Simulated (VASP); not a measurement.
Write the native input for VASP 6.6.1 that does the following.

| Quantity | Value |
| --- | --- |
| Task | single point |
| Functional | PBEsol |
| Potentials or basis | VASP PAW PBE potentials, release 64 (Pb_d, O) |
| Cutoff | 520 eV |
| k mesh | 6 × 6 × 1 |
| Occupations | methfessel-paxton, width 0.05 eV |
| Spin | no spin polarisation |
| Dipole correction | yes |
| Further INCAR settings | ALGO = Normal; EDIFF = 1e-06; NBANDS = 20; NELMDL = -8 |

The structure of PbO2 lies in POSCAR:

```
PbO2
1.0
    3.2266568574      0.0000000000      0.0000000000
   -1.6133284287      2.7943668078      0.0000000000
    0.0000000000      0.0000000000     29.1605373616
Pb O
1 2
Direct
    0.3333333333      0.6666666667      0.3086362877
    0.6666666667      0.3333333333      0.3521443905
    0.6666666667      0.3333333333      0.2651281850
```

The input as run:

INCAR

```
SYSTEM = PbO2
PREC = Accurate ; ENCUT = 520
EDIFF = 1E-6 ; ISMEAR = 1
SIGMA = 0.05 ; LREAL = .FALSE.
LASPH = .TRUE. ; NELM = 120
ALGO = Normal ; ISIF = 2
LWAVE = .FALSE. ; LCHARG = .FALSE.
LDIPOL = .TRUE. ; IDIPOL = 3
DIPOL = 0.5 0.5 0.309 ; GGA = PS
NBANDS = 20 ; GGA_COMPAT = .FALSE.
NELMDL = -8
```

KPOINTS

```
regular mesh
0
G
  6 6 1
  0 0 0
```

Potentials or basis: VASP PAW PBE potentials, release 64 (Pb_d, O).

Run with:

```bash
$ cat potpaw_PBE.64/Pb_d/POTCAR potpaw_PBE.64/O/POTCAR > POTCAR
$ mpirun -np 1 vasp_std > vasp.out
```

Results of the run:

```
Largest force          : 0.159 eV/Å
Band gap on the k mesh : 0.00 eV, indirect (least direct gap 0.64 eV)
```

Caveat: the PAW data sets were made with another functional, which shifts forces and pressure a little; spin-orbit coupling is left out, which moves the levels of the heavy elements.

Wall time 29 s on 1 thread of Intel(R) Xeon(R) 6975P-C (Granite Rapids) (shared host), peak memory 0.35 GiB.
